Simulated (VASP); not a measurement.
# ZrN (Fm-3m) in VASP: elastic constants with PBEsol

Aim: the elastic constants of ZrN with PBEsol.

Everything below comes from runs of VASP 6.6.1. Logs are shortened: lines on timing, memory, paths and dates and some standing lists are left out, and cuts for length are marked.

**1. The cell of the first run**

It takes space group Fm-3m (No. 225, cubic). Conventional cell: a = 4.600 Å, b = 4.600 Å, c = 4.600 Å, α = 90.00°, β = 90.00°, γ = 90.00°. Zr (site symmetry m-3m) has 6 N at 2.30 Å within 3.0 Å. N (site symmetry m-3m) has 6 Zr at 2.30 Å within 3.0 Å.

**2. Elastic constants, PBEsol**

INCAR reads:

```
SYSTEM = ZrN
  PREC = Accurate
  ENCUT = 600
  EDIFF = 1E-8
  ISMEAR = 1
  SIGMA = 0.1
  LREAL = .False.
  LASPH = .True.
  NELM = 120
  ALGO = Normal
  ISIF = 3
  LWAVE = .False.
  LCHARG = .False.
  GGA = PS
  IBRION = 6
  NFREE = 2
  POTIM = 0.015
  NSW = 1
  GGA_COMPAT = .False.
```

KPOINTS reads:

```
regular mesh
0
Gamma
  16 16 16
  0 0 0
```

POSCAR reads:

```
ZrN
1.0
    0.0000000000      2.3000000000      2.3000000000
    2.3000000000      0.0000000000      2.3000000000
    2.3000000000      2.3000000000      0.0000000000
Zr N
1 1
Direct
    0.5000000000      0.5000000000      0.5000000000
    0.0000000000      0.0000000000      0.0000000000
```

Potentials or basis: VASP PAW PBE potentials, release 64 (Zr_sv, N).

On the command line:

```console
> cat potpaw_PBE.64/Zr_sv/POTCAR potpaw_PBE.64/N/POTCAR > POTCAR
> mpirun -np 1 vasp_std > vasp.out
```

OUTCAR:

```text
SYSTEM = ZrN
   PREC = Accurate
   ENCUT = 600
   EDIFF = 1E-8
   ISMEAR = 1
   LREAL = .False.
   LASPH = .True.
   NELM = 120
   ISIF = 3
   GGA = PS
   IBRION = 6
   NFREE = 2
   POTIM = 0.015
   NSW = 1

 ion  position               nearest neighbor table
   1  0.500  0.500  0.500-   2 2.30   2 2.30   2 2.30   2 2.30   2 2.30   2 2.30
   2  0.000  0.000  0.000-   1 2.30   1 2.30   1 2.30   1 2.30   1 2.30   1 2.30

  LATTYP: Found a face centered cubic cell.
 ALAT       =     4.6000000000

  Lattice vectors:

 A1 = (   0.0000000000,   2.3000000000,   2.3000000000)
 A2 = (   2.3000000000,   0.0000000000,   2.3000000000)
 A3 = (   2.3000000000,   2.3000000000,   0.0000000000)

Analysis of symmetry for initial positions (statically):
=====================================================================
 Subroutine PRICEL returns:
 Original cell was already a primitive cell.

 Routine SETGRP: Setting up the symmetry group for a
 face centered cubic supercell.

 Subroutine GETGRP returns: Found 48 space group operations
 (whereof 48 operations were pure point group operations)
 out of a pool of 48 trial point group operations.

The static configuration has the point symmetry O_h .

Analysis of symmetry for dynamics (positions and initial velocities):
=====================================================================
 Subroutine PRICEL returns:
 Original cell was already a primitive cell.

 Routine SETGRP: Setting up the symmetry group for a
 face centered cubic supercell.

 Subroutine GETGRP returns: Found 48 space group operations
 (whereof 48 operations were pure point group operations)
 out of a pool of 48 trial point group operations.

The dynamic configuration has the point symmetry O_h .

 Subroutine INISYM returns: Found 48 space group operations
 (whereof 48 operations are pure point group operations),
 and found     1 'primitive' translations

----------------------------------------------------------------------------------------

                                     Primitive cell

  volume of cell :      24.3340

  direct lattice vectors                    reciprocal lattice vectors
     0.000000000  2.300000000  2.300000000    -0.217391304  0.217391304  0.217391304
     2.300000000  0.000000000  2.300000000     0.217391304 -0.217391304  0.217391304
     2.300000000  2.300000000  0.000000000     0.217391304  0.217391304 -0.217391304

  length of vectors
     3.252691193  3.252691193  3.252691193     0.376532784  0.376532784  0.376532784

  position of ions in fractional coordinates (direct lattice)
     0.500000000  0.500000000  0.500000000
     0.000000000  0.000000000  0.000000000

  ion indices of the primitive-cell ions
   primitive index   ion index
                 1           1
                 2           2

----------------------------------------------------------------------------------------

 KPOINTS: regular mesh

Automatic generation of k-mesh.
 Grid dimensions read from file:
 generate k-points for:   16   16   16

 Generating k-lattice:

  Cartesian coordinates                     Fractional coordinates (reciprocal lattice)
    -0.013586957  0.013586957  0.013586957     0.062500000  0.000000000  0.000000000
     0.013586957 -0.013586957  0.013586957     0.000000000  0.062500000  0.000000000
     0.013586957  0.013586957 -0.013586957     0.000000000  0.000000000  0.062500000

  Length of vectors
     0.023533299  0.023533299  0.023533299

  Shift w.r.t. Gamma in fractional coordinates (k-lattice)
     0.000000000  0.000000000  0.000000000

 Subroutine IBZKPT returns following result:
 ===========================================

 Found    145 irreducible k-points:

 Following reciprocal coordinates:
            Coordinates               Weight
  0.000000  0.000000  0.000000      1.000000
  0.062500  0.000000  0.000000      8.000000
  0.125000  0.000000  0.000000      8.000000
  0.187500  0.000000  0.000000      8.000000
[... 59 lines left out ...]
     AMIX_MAG =   1.60;   BMIX_MAG =  1.00
  volume/ion in A,a.u.               =      12.17        82.11
  Fermi-wavevector in a.u.,A,eV,Ry     =   1.452624  2.745062 28.709889  2.110117
  Thomas-Fermi vector in A             =   2.569985
   LORBIT       =      0    0 simple, 1 ext, 2 COOP (PROOUT), +10 PAW based schemes
   GGA     = PS    functional components
   LHFCALC =     F    Hartree Fock is set to
   AEXX    =    0.0000 exact exchange contribution
   IVDW    =     0    specifies the selected vdW correction
   LEPSILON=     F    determine dielectric tensor
   LRPA    =     F    only Hartree local field effects (RPA)
 finite differences with symmetry
 non-spin polarized calculation
 Methfessel and Paxton  Order N= 1 SIGMA  =   0.10
  energy-cutoff  :      600.00
  volume of cell :       24.33
 maximum number of plane-waves:       869
 NGX is ok and might be reduce to    28

--------------------------------------- Ionic step        1  -------------------------------------------

 number of electron      17.0000000 magnetization

 Free energy of the ion-electron system (eV)
  ---------------------------------------------------
  ext. energy  EPLUGINS =         0.00000000
  ---------------------------------------------------
  free energy    TOTEN  =       -21.53781189 eV

  energy without entropy =      -21.53720194  energy(sigma->0) =      -21.53760857

------------------------ aborting loop because EDIFF is reached ----------------------------------------

  FORCE on cell =-STRESS in cart. coord.  units (eV):
  Direction    XX          YY          ZZ          XY          YZ          ZX
  --------------------------------------------------------------------------------------
  -------------------------------------------------------------------------------------
  Total       -1.1623854     -1.1623854     -1.1623854      0.0000000      0.0000000     -0.0000000
  in kB      -76.5327352    -76.5327352    -76.5327352      0.0000000      0.0000000     -0.0000000
  external PRESSURE =     -76.5327352 kB  Pullay stress =       0.0000000 kB
[... 89 lines left out ...]
  FREE ENERGIE OF THE ION-ELECTRON SYSTEM (eV)
  ---------------------------------------------------
  free  energy   TOTEN  =       -21.5462137493 eV

  energy  without entropy=      -21.5458399213  energy(sigma->0) =      -21.54608914

[... ionic steps 4 to 14 ...]

--------------------------------------- Ionic step       15  -------------------------------------------

 number of electron      17.0000000 magnetization

------------------------ aborting loop because EDIFF is reached ----------------------------------------
[... 67 lines left out ...]
--------------------------------------- Ionic step       17  -------------------------------------------

 number of electron      17.0000000 magnetization

 Free energy of the ion-electron system (eV)
  ---------------------------------------------------
  ext. energy  EPLUGINS =         0.00000000
  ---------------------------------------------------
  free energy    TOTEN  =       -21.53672744 eV

  energy without entropy =      -21.53619273  energy(sigma->0) =      -21.53654921

 E-fermi :  11.6760     XC(G=0): -12.6283

 val. band max:       11.6719446182   @ k =   0.1875   0.0625   0.4375
 cond. band min:      11.6825864225   @ k =   0.0000  -0.1250   0.0625
 fundamental gap:      0.0106418043
 Fermi energy:        11.6759805532

 k-point     1 :       0.0000    0.0000    0.0000
  band No.  band energies     occupation
      1     -37.7855      2.00000
      2     -15.4449      2.00000
      3     -15.4445      2.00000
      4     -15.4445      2.00000
      5      -4.4694      2.00000
      6       9.0695      2.00000
      7       9.0695      2.00000
      8       9.0699      2.00000
      9      11.2767      2.00000
     10      11.2808      2.00000
     11      11.2808      2.00000
     12      13.2408     -0.00000
[... 331 lines left out ...]
 k-point    24 :      -0.0625    0.0625    0.0000
  band No.  band energies     occupation
      1     -37.7720      2.00000
      2     -15.5603      2.00000
      3     -15.4719      2.00000
      4     -15.4459      2.00000
      5      -4.2637      2.00000
      6       8.1699      2.00000
      7       8.4123      2.00000
      8       8.7350      2.00000
      9      11.4150      2.00140
     10      11.4814      2.01899
     11      11.8458     -0.03728
     12      13.5712     -0.00000

 [... further k-points ...]

------------------------ aborting loop because EDIFF is reached ----------------------------------------

  FORCE on cell =-STRESS in cart. coord.  units (eV):
  Direction    XX          YY          ZZ          XY          YZ          ZX
  --------------------------------------------------------------------------------------
  -------------------------------------------------------------------------------------
  Total       -1.1517655     -1.1618899     -1.1618899      0.0000000      0.0000000      0.0000000
  in kB      -75.8335051    -76.5001060    -76.5001060      0.0000000      0.0000000      0.0000000
  external PRESSURE =     -76.2779057 kB  Pullay stress =       0.0000000 kB
[... 17 lines left out ...]
  FREE ENERGIE OF THE ION-ELECTRON SYSTEM (eV)
  ---------------------------------------------------
  free  energy   TOTEN  =       -21.5367274431 eV

  energy  without entropy=      -21.5361927329  energy(sigma->0) =      -21.53654921

 INTERNAL STRAIN TENSORS FROM STRAINED CELLS
 ============================================

 INTERNAL STRAIN TENSOR FOR ION    1 for displacements in x,y,z  (eV/Angst):
          X           Y           Z          XY          YZ          ZX
  --------------------------------------------------------------------------------
  x     0.00000     0.00000    -0.00000    -0.00000    -0.00000     0.00000
  y     0.00000     0.00000     0.00000     0.00000    -0.00000     0.00000
  z     0.00000    -0.00000    -0.00000     0.00000     0.00000     0.00000

 INTERNAL STRAIN TENSORS FROM DISPLACED ATOMS
 ============================================

 INTERNAL STRAIN TENSOR FOR ION    1 for displacements in x,y,z  (eV/Angst):
          X           Y           Z          XY          YZ          ZX
  --------------------------------------------------------------------------------
  x     0.00000     0.00000     0.00000     0.00000     0.00000     0.00000
  y     0.00000     0.00000     0.00000     0.00000     0.00000     0.00000
  z     0.00000     0.00000     0.00000     0.00000     0.00000     0.00000

 INTERNAL STRAIN TENSOR FOR ION    2 for displacements in x,y,z  (eV/Angst):
          X           Y           Z          XY          YZ          ZX
  --------------------------------------------------------------------------------
  x     0.00000     0.00000     0.00000     0.00000     0.00000     0.00000
  y     0.00000     0.00000     0.00000     0.00000     0.00000     0.00000
  z     0.00000     0.00000     0.00000     0.00000     0.00000     0.00000

 Eigenvectors and eigenvalues of the dynamical matrix
 ----------------------------------------------------

   1 f  =   13.942428 THz    87.602858 2PiTHz  465.069336 cm-1    57.661223 meV
             X         Y         Z           dx          dy          dz
      2.300000  2.300000  2.300000     0.000000    0.000000   -0.364831
      0.000000  0.000000  0.000000     0.000000    0.000000    0.931074
[... 21 lines left out ...]
   6 f/i=    0.000896 THz     0.005629 2PiTHz    0.029884 cm-1     0.003705 meV
             X         Y         Z           dx          dy          dz
      2.300000  2.300000  2.300000    -0.102563    0.923943    0.052039
      0.000000  0.000000  0.000000    -0.040188    0.362037    0.020391

--------------------------------------------------------------------------------------------------------

 ELASTIC MODULI CONTR FROM IONIC RELAXATION (kBar)
 Direction    XX          YY          ZZ          XY          YZ          ZX
 --------------------------------------------------------------------------------
 XX           0.0000      0.0000      0.0000      0.0000      0.0000      0.0000
 YY           0.0000      0.0000      0.0000      0.0000      0.0000      0.0000
 ZZ           0.0000      0.0000      0.0000      0.0000      0.0000      0.0000
 XY           0.0000      0.0000      0.0000      0.0000      0.0000      0.0000
 YZ           0.0000      0.0000      0.0000      0.0000      0.0000      0.0000
 ZX           0.0000      0.0000      0.0000      0.0000      0.0000      0.0000
 --------------------------------------------------------------------------------

 TOTAL ELASTIC MODULI (kBar)
 Direction    XX          YY          ZZ          XY          YZ          ZX
 --------------------------------------------------------------------------------
 XX        5100.4586   1103.5842   1103.5842      0.0000      0.0000     -0.0000
 YY        1103.5842   5100.4586   1103.5842     -0.0000      0.0000      0.0000
 ZZ        1103.5842   1103.5842   5100.4586     -0.0000      0.0000      0.0000
 XY           0.0000     -0.0000     -0.0000   1138.4436      0.0000      0.0000
 YZ           0.0000      0.0000      0.0000      0.0000   1138.4436      0.0000
 ZX          -0.0000      0.0000      0.0000      0.0000      0.0000   1138.4436
 --------------------------------------------------------------------------------
```

Run time: 18 min. Hardware: 1 thread of Intel Xeon 6975P-C (Granite Rapids), shared host; peak memory 0.8 GiB.

Results:

```yaml
Elastic_constants_C11_C12_C44: 502, 103, 114 GPa
Voigt_bulk_modulus: 236 GPa
Highest_phonon_frequency_at_Γ: 465 cm⁻¹
```

Phonon frequencies in cm⁻¹ (negative: imaginary):
```
              q point        frequencies
(0.000, 0.000, 0.000)  0 0 0 465 465 465
```

Elastic tensor in Voigt notation (GPa, in the Cartesian axes of the cell as first typed):
```
502 103 103   0   0   0
103 502 103   0   0   0
103 103 502   0   0   0
  0   0   0 114   0   0
  0   0   0   0 114   0
  0   0   0   0   0 114
```

Clamped-ion elastic tensor (GPa):
```
502 103 103   0   0   0
103 502 103   0   0   0
103 103 502   0   0   0
  0   0   0 114   0   0
  0   0   0   0 114   0
  0   0   0   0   0 114
```

Pressure term: the cell is under a tension of 7.7 GPa (a pressure of −7.7 GPa), the mean of the first three numbers on the first "in kB" line of OUTCAR. By convention, VASP's IBRION = 6 tables give the curvature of the energy in logarithmic strain, while the moduli and stability follow from the slopes of stress against strain. In a stressed cell the two differ by the pressure in the nine constants of the upper-left block (C11, C12, …, C33). So 7.7 GPa was taken from those nine, and the others, such as C44, are unchanged. That makes C11 502 GPa in place of 510, and the Voigt bulk modulus 236 GPa in place of 244. The table in the OUTCAR excerpt is as VASP printed it.

Caveat: the cell is under stress, which shifts elastic constants; the PAW data sets were made with another functional, which shifts forces and pressure a little.
